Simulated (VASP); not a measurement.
# LiZn12 (a cell with a defect) in VASP: single point with PBE

Aim: the single point of LiZn12 (a cell with a defect) with PBE.

Everything below comes from runs of VASP 6.6.1. Logs are shortened: lines on timing, memory, paths and dates and some standing lists are left out, and cuts for length are marked.

## Step 1: The cell of the first run

The cell holds a defect, 13 atoms: a = 5.320 Å, b = 7.980 Å, c = 4.937 Å, α = 90.00°, β = 90.00°, γ = 120.00°.

## Step 2: Single point, PBE

Contents of INCAR:

```
SYSTEM = LiZn12
PREC = Accurate
ENCUT = 520
EDIFF = 1E-7
ISMEAR = -1
SIGMA = 0.15
LREAL = .FALSE.
LASPH = .TRUE.
NELM = 100
ALGO = Normal
ISIF = 2
LWAVE = .FALSE.
LCHARG = .FALSE.
GGA = PE
NBANDS = 86
```

Contents of KPOINTS:

```
regular mesh
0
G
  2 2 2
  0 0 0
```

Contents of POSCAR:

```
LiZn12
1.0
    5.3200000000      0.0000000000      0.0000000000
   -3.9900000000      6.9108830000      0.0000000000
    0.0000000000      0.0000000000      4.9369600000
Zn Li
12 1
Direct
    0.0124810694      0.0137205549      0.0003486599
    0.1683670620      0.2015355670      0.4811446207
   -0.0058454693      0.3390006727     -0.0982679464
    0.2040297794      0.5746081482      0.4679394987
    0.0354596382      0.6798418193     -0.0632756989
    0.0610610179      0.8345844039      0.4217120620
    0.5103022889     -0.0433000108      0.1508856446
    0.7605954562      0.2690299525      0.3787377098
    0.4893419165      0.3398940208      0.0226708313
    0.6368813013      0.5166074652      0.5507086572
    0.5219729347      0.6585735217      0.0204196860
    0.6654424886      0.8815278250      0.5943258936
    0.4474045162      0.0728303596      0.7249800817
```

Potentials or basis: VASP PAW PBE potentials, release 64 (Zn, Li_sv).

Launch:

```
$ cat potpaw_PBE.64/Zn/POTCAR potpaw_PBE.64/Li_sv/POTCAR > POTCAR
$ mpirun -np 1 vasp_std > vasp.out
```

OUTCAR:

```text
SYSTEM = LiZn12
   PREC = Accurate
   ENCUT = 520
   EDIFF = 1E-7
   ISMEAR = -1
   LREAL = .FALSE.
   LASPH = .TRUE.
   NELM = 100
   ISIF = 2
   GGA = PE

 ion  position               nearest neighbor table
   1  0.012  0.014  0.000-  13 2.52  12 2.57   9 2.57   7 2.58   6 2.61   3 2.69   2 2.71  11 2.73
                             5 2.75   2 2.87   7 3.00
   2  0.168  0.202  0.481-  13 2.50  10 2.53   8 2.53  12 2.68   6 2.70   1 2.71   9 2.72   3 2.72
                             1 2.87   4 2.89   8 2.96
   3  0.994  0.339  0.902-   8 2.59   5 2.62   1 2.69   4 2.70   9 2.70   2 2.72  13 2.75  11 2.75
                             9 2.75   8 2.80
   4  0.204  0.575  0.468-   8 2.44  12 2.53   6 2.55  10 2.60  11 2.66   3 2.70   5 2.76  10 2.84
                             2 2.89   5 3.02
   5  0.035  0.680  0.937-   7 2.61   3 2.62  10 2.66   6 2.67  11 2.68  11 2.71   1 2.75   4 2.76
                             6 2.80   9 2.85   4 3.02
   6  0.061  0.835  0.422-  12 2.47   7 2.47  13 2.48  10 2.49   4 2.55   1 2.61   5 2.67   2 2.70
                             5 2.80
   7  0.510  0.957  0.151-  13 2.39   8 2.44   6 2.47  11 2.50  12 2.52   1 2.58   5 2.61   1 3.00
                            12 3.01
   8  0.761  0.269  0.379-  13 2.35   7 2.44   4 2.44   9 2.51  10 2.52   2 2.53   3 2.59   3 2.80
                             2 2.96
   9  0.489  0.340  0.023-  11 2.46  13 2.51   8 2.51   1 2.57  10 2.63   3 2.70   2 2.72   3 2.75
                             5 2.85  10 2.88
  10  0.637  0.517  0.551-   6 2.49   8 2.52   2 2.53   4 2.60   9 2.63   5 2.66  11 2.78   4 2.84
                            12 2.85   9 2.88  11 3.03
  11  0.522  0.659  0.020-   9 2.46   7 2.50  12 2.61   4 2.66   5 2.68   5 2.71   1 2.73   3 2.75
                            10 2.78  10 3.03
  12  0.665  0.882  0.594-  13 2.42   6 2.47   7 2.52   4 2.53   1 2.57  11 2.61   2 2.68  10 2.85
                             7 3.01
  13  0.447  0.073  0.725-   8 2.35   7 2.39  12 2.42   6 2.48   2 2.50   9 2.51   1 2.52   3 2.75

  LATTYP: Found a simple monoclinic cell.
 ALAT       =     5.3200000000
 B/A-ratio  =     0.9280000000
 C/A-ratio  =     1.3228757068
 COS(beta)  =    -0.1889822292

  Lattice vectors:

 A1 = (   5.3200000000,   0.0000000000,   0.0000000000)
 A2 = (   0.0000000000,   0.0000000000,   4.9369600000)
 A3 = (  -1.3300000000,  -6.9108830000,   0.0000000000)

Analysis of symmetry for initial positions (statically):
=====================================================================
 Subroutine PRICEL returns:
 Original cell was already a primitive cell.

 Routine SETGRP: Setting up the symmetry group for a
 simple monoclinic supercell.

 Subroutine GETGRP returns: Found  1 space group operations
 (whereof  1 operations were pure point group operations)
 out of a pool of  4 trial point group operations.

The static configuration has the point symmetry C_1 .

Analysis of symmetry for dynamics (positions and initial velocities):
=====================================================================
 Subroutine PRICEL returns:
 Original cell was already a primitive cell.

 Routine SETGRP: Setting up the symmetry group for a
 simple monoclinic supercell.

 Subroutine GETGRP returns: Found  1 space group operations
 (whereof  1 operations were pure point group operations)
 out of a pool of  4 trial point group operations.

The dynamic configuration has the point symmetry C_1 .

 Subroutine INISYM returns: Found  1 space group operations
 (whereof  1 operations are pure point group operations),
 and found     1 'primitive' translations

----------------------------------------------------------------------------------------

                                     Primitive cell

  volume of cell :     181.5118

  direct lattice vectors                    reciprocal lattice vectors
     5.320000000  0.000000000  0.000000000     0.187969925  0.108524482  0.000000000
    -3.990000000  6.910883000  0.000000000     0.000000000  0.144699310  0.000000000
     0.000000000  0.000000000  4.936960000     0.000000000  0.000000000  0.202553798

  length of vectors
     5.320000000  7.980000241  4.936960000     0.217048971  0.144699310  0.202553798

  position of ions in fractional coordinates (direct lattice)
     0.012481069  0.013720555  0.000348660
     0.168367062  0.201535567  0.481144621
     0.994154531  0.339000673  0.901732054
     0.204029779  0.574608148  0.467939499
     0.035459638  0.679841819  0.936724301
     0.061061018  0.834584404  0.421712062
     0.510302289  0.956699989  0.150885645
     0.760595456  0.269029952  0.378737710
     0.489341917  0.339894021  0.022670831
     0.636881301  0.516607465  0.550708657
     0.521972935  0.658573522  0.020419686
     0.665442489  0.881527825  0.594325894
     0.447404516  0.072830360  0.724980082

  ion indices of the primitive-cell ions
   primitive index   ion index
                 1           1
                 2           2
                 3           3
                 4           4
                 5           5
                 6           6
                 7           7
                 8           8
                 9           9
                10          10
                11          11
                12          12
                13          13

----------------------------------------------------------------------------------------

 KPOINTS: regular mesh

Automatic generation of k-mesh.
 Grid dimensions read from file:
 generate k-points for:    2    2    2

 Generating k-lattice:

  Cartesian coordinates                     Fractional coordinates (reciprocal lattice)
     0.093984962  0.054262241  0.000000000     0.500000000  0.000000000  0.000000000
     0.000000000  0.072349655  0.000000000     0.000000000  0.500000000  0.000000000
     0.000000000  0.000000000  0.101276899     0.000000000  0.000000000  0.500000000

  Length of vectors
     0.108524486  0.072349655  0.101276899

  Shift w.r.t. Gamma in fractional coordinates (k-lattice)
     0.000000000  0.000000000  0.000000000

 Subroutine IBZKPT returns following result:
 ===========================================

 Found      8 irreducible k-points:

 Following reciprocal coordinates:
            Coordinates               Weight
  0.000000  0.000000  0.000000      1.000000
  0.500000  0.000000  0.000000      1.000000
  0.000000  0.500000  0.000000      1.000000
  0.500000  0.500000  0.000000      1.000000
  0.000000  0.000000  0.500000      1.000000
  0.500000  0.000000  0.500000      1.000000
  0.000000  0.500000  0.500000      1.000000
  0.500000  0.500000  0.500000      1.000000
   k-points           NKPTS =      8   k-points in BZ     NKDIM =      8   number of bands    NBANDS=     86
   number of dos      NEDOS =    301   number of ions     NIONS =     13
   total plane-waves  NPLWV =  96000
   dimension x,y,z NGX =    40 NGY =   60 NGZ =   40
   dimension x,y,z NGXF=    80 NGYF=  120 NGZF=   80
   ions per type =              12   1
   NGX,Y,Z   is equivalent  to a cutoff of  12.50, 12.50, 13.47 a.u.
   NGXF,Y,Z  is equivalent  to a cutoff of  25.00, 25.00, 26.94 a.u.
 SYSTEM =  LiZn12
   PREC   = accura    normal or accurate (medium, high low for compatibility)
   ISTART =      0    job   : 0-new  1-cont  2-samecut
   ICHARG =      2    charge: 1-file 2-atom 10-const
   ISPIN  =      1    spin polarized calculation?
   LNONCOLLINEAR =      F non collinear calculations
   LSORBIT =      F    spin-orbit coupling
   LASPH  =      T    aspherical Exc in radial PAW
   ENCUT  =  520.0 eV  38.22 Ry    6.18 a.u.   9.89 14.84  9.18*2*pi/ulx,y,z
   NELM   =    100;   NELMIN=  2; NELMDL= -5     # of ELM steps
   EDIFF  = 0.1E-06   stopping-criterion for ELM
   LREAL  =      F    real-space projection
   EDIFFG = 0.1E-05   stopping-criterion for IOM
   NSW    =      0    number of steps for IOM
   IBRION =     -1    ionic relax: 0-MD 1-quasi-New 2-CG
   NFREE  =      0    steps in history (QN), initial steepest desc. (CG)
   ISIF   =      2    stress and relaxation
   ISYM   =      2    0-nonsym 1-usesym 2-fastsym
   POTIM  = 0.5000    time-step for ionic-motion
   TEBEG  =    0.0;   TEEND  =   0.0 temperature during run
   PSTRESS=    0.0 pullay stress
   NELECT =     147.0000    total number of electrons
   NUPDOWN=      -1.0000    fix difference up-down
   EMIN   =  10.00;   EMAX   =-10.00  energy-range for DOS
   EFERMI =   0.00;   METHOD = LEGACY
   ISMEAR =    -1;   SIGMA  =   0.15  broadening in eV -4-tet -1-fermi 0-gaus
   EFERMI_NEDOS =   21; number of points for ismear=-14 and -15
   IALGO  =     38    algorithm
   IMIX   =      4    mixing-type and parameters
     AMIX     =   0.40;   BMIX     =  1.00
     AMIX_MAG =   1.60;   BMIX_MAG =  1.00
  volume/ion in A,a.u.               =      13.96        94.22
  Fermi-wavevector in a.u.,A,eV,Ry     =   1.525969  2.883663 31.682269  2.328581
  Thomas-Fermi vector in A             =   2.634067
   LORBIT       =      0    0 simple, 1 ext, 2 COOP (PROOUT), +10 PAW based schemes
   GGA     = PE    functional components
   LHFCALC =     F    Hartree Fock is set to
   AEXX    =    0.0000 exact exchange contribution
   IVDW    =     0    specifies the selected vdW correction
   LEPSILON=     F    determine dielectric tensor
   LRPA    =     F    only Hartree local field effects (RPA)
 non-spin polarized calculation
  energy-cutoff  :      520.00
  volume of cell :      181.51
 maximum number of plane-waves:      4912
 NGX is ok and might be reduce to    40
   NGX = 19   NGY = 29   NGZ = 19

 number of electron     147.0000000 magnetization

 Free energy of the ion-electron system (eV)
  ---------------------------------------------------
  ext. energy  EPLUGINS =         0.00000000
  ---------------------------------------------------
  free energy    TOTEN  =       -14.73836673 eV

  energy without entropy =      -14.47446404  energy(sigma->0) =      -14.60641539

 E-fermi :   3.3119     XC(G=0): -11.7087

 val. band max:        3.1827749487   @ k =   0.5000   0.0000   0.5000
 cond. band min:       3.3315332311   @ k =   0.0000   0.5000   0.5000
 fundamental gap:      0.1487582824
 Fermi energy:         3.3118982566

 k-point     1 :       0.0000    0.0000    0.0000
  band No.  band energies     occupation
      1     -42.7269      2.00000
      2      -7.1507      2.00000
      3      -5.1291      2.00000
      4      -5.1020      2.00000
      5      -5.0513      2.00000
      6      -5.0349      2.00000
[... 77 lines left out ...]
     84       7.1265      0.00000
     85       7.5063      0.00000

 k-point     2 :       0.5000    0.0000    0.0000
  band No.  band energies     occupation
      1     -42.7269      2.00000
      2      -5.6770      2.00000
      3      -5.5324      2.00000
      4      -5.2903      2.00000
      5      -5.1418      2.00000
      6      -4.9998      2.00000
[... 517 lines left out ...]
     84       8.7212      0.00000
     85       9.1090      0.00000

 k-point     8 :       0.5000    0.5000    0.5000
  band No.  band energies     occupation
      1     -42.7270      2.00000
      2      -5.2613      2.00000
      3      -5.2291      2.00000
      4      -5.0422      2.00000
      5      -5.0349      2.00000
      6      -4.9828      2.00000
[... 77 lines left out ...]
     84       8.7235      0.00000
     85       8.9006      0.00000
 [bands above 85 left out]

------------------------ aborting loop because EDIFF is reached ----------------------------------------

  FORCE on cell =-STRESS in cart. coord.  units (eV):
  Direction    XX          YY          ZZ          XY          YZ          ZX
  --------------------------------------------------------------------------------------
  -------------------------------------------------------------------------------------
  Total        6.9260226      9.6736058     15.8549023      2.1701110     -0.8626210      0.0080680
  in kB       61.1349707     85.3874784    139.9488617     19.1552465     -7.6142273      0.0712149
  external PRESSURE =      95.4904369 kB  Pullay stress =       0.0000000 kB

 VOLUME and BASIS-vectors are now :
 -----------------------------------------------------------------------------
  energy-cutoff  :      520.00
  volume of cell :      181.51
      direct lattice vectors                 reciprocal lattice vectors
     5.320000000  0.000000000  0.000000000     0.187969925  0.108524482  0.000000000
    -3.990000000  6.910883000  0.000000000     0.000000000  0.144699310  0.000000000
     0.000000000  0.000000000  4.936960000     0.000000000  0.000000000  0.202553798

 POSITION                                       TOTAL-FORCE (eV/Angst)
 -----------------------------------------------------------------------------------
      0.01165      0.09482      0.00172        -0.047554     -0.000321      0.019906
      0.09159      1.39279      2.37539         0.028768      0.013936     -0.025744
      3.93629      2.34279      4.45182        -0.000848     -0.014509      0.010289
     -1.20725      3.97105      2.31020        -0.001251      0.026428     -0.034422
     -2.52392      4.69831      4.62457        -0.047434     -0.050137     -0.001368
     -3.00515      5.76772      2.08198        -0.001414     -0.036884     -0.022874
     -1.10242      6.61164      0.74492         0.019628      0.018691     -0.003529
      2.97294      1.85923      1.86981         0.008324      0.028659     -0.051625
      1.24712      2.34897      0.11192         0.016070      0.014686     -0.018155
      1.32694      3.57021      2.71883         0.053919      0.013147     -0.001916
      0.14919      4.55132      0.10081         0.045718      0.014372      0.046244
      0.02286      6.09214      2.93416        -0.040048     -0.032821      0.015302
      2.08960      0.50332      3.57920        -0.033876      0.004751      0.067892
 -----------------------------------------------------------------------------------
    total drift:                               -0.000064     -0.001002     -0.000139

  FREE ENERGIE OF THE ION-ELECTRON SYSTEM (eV)
  ---------------------------------------------------
  free  energy   TOTEN  =       -14.7383667322 eV

  energy  without entropy=      -14.4744640395  energy(sigma->0) =      -14.60641539
```

Wall time 6.4 min (1 thread of Intel Xeon 8259CL, shared host); peak memory 0.33 GiB.

What came out:

```yaml
Free_energy: -14.7384 eV
Largest_force: 0.076 eV/Å
```

Forces in eV/Å, atoms in the order of the input:
```
Zn  -0.048  0.000  0.020
Zn   0.029  0.014 -0.026
Zn  -0.001 -0.015  0.010
Zn  -0.001  0.026 -0.034
Zn  -0.047 -0.050 -0.001
Zn  -0.001 -0.037 -0.023
Zn   0.020  0.019 -0.004
Zn   0.008  0.029 -0.052
Zn   0.016  0.015 -0.018
Zn   0.054  0.013 -0.002
Zn   0.046  0.014  0.046
Zn  -0.040 -0.033  0.015
Li  -0.034  0.005  0.068
```

Caveat: the k points lie up to 0.68 Å⁻¹ apart; the cutoff is under 1.25 times the usual one of these potentials, so pressure, stress and relaxed cells hold a basis-set (Pulay) error.
